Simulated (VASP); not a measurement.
Runs of VASP 6.6.1 on HfN. The structure is that of space group Fm-3m (No. 225), or close to it. The cells are those of the table. 

```tsv
task	cell	gap on the mesh (eV)	pressure (GPa)
single point	a = 3.149 Å, angles 60.0°, 2 atoms	none	(a)
relaxation of cell and atoms	relaxed to 20 GPa from a = 3.190 Å, angles 60.0°, 2 atoms	none	20.0
relaxation of cell and atoms	relaxed from a = 3.190 Å, angles 60.0°, 2 atoms	none	0.0
single point	a = 3.118 Å, angles 60.0°, 2 atoms	none	17.7
relaxation of cell and atoms	relaxed to 5 GPa from a = 3.190 Å, angles 60.0°, 2 atoms	none	5.0
```

Alike in all rows: level PBEsol; potentials or basis VASP PAW PBE potentials, release 64 (Hf_pv, N); no spin polarisation; k mesh 11 × 11 × 11; cutoff (eV) 600; smearing fermi-dirac 0.1 eV.

Q: Estimate the missing entries.

A: (a) 7.7.

Caveats: the PAW data sets were made with another functional, which shifts forces and pressure a little; spin-orbit coupling is left out, which moves the levels of the heavy elements; an odd number of electrons without spin polarisation forces a metal; a magnetic or distorted state may lie lower; the cell stands under pressure (at least some runs); the cell is relaxed towards a set pressure, so the run minimises the enthalpy, not the energy (at least some runs).

A k mesh can miss the band edges, and the runs leave out spin-orbit coupling on Hf.

A gap of «none» marks levels without a gap at the run's occupations.

Wall-clock times with 2 atoms in the input: PBEsol single point (2 runs), 22 to 37 s each; PBEsol cell relaxation (3 runs), 56 to 72 s each. They ran on one MPI rank of Intel Xeon 8481C. Launch command: `mpirun -np 1 vasp_std > vasp.out`. Each time covers all that its run computed. The hosts were shared with other jobs.
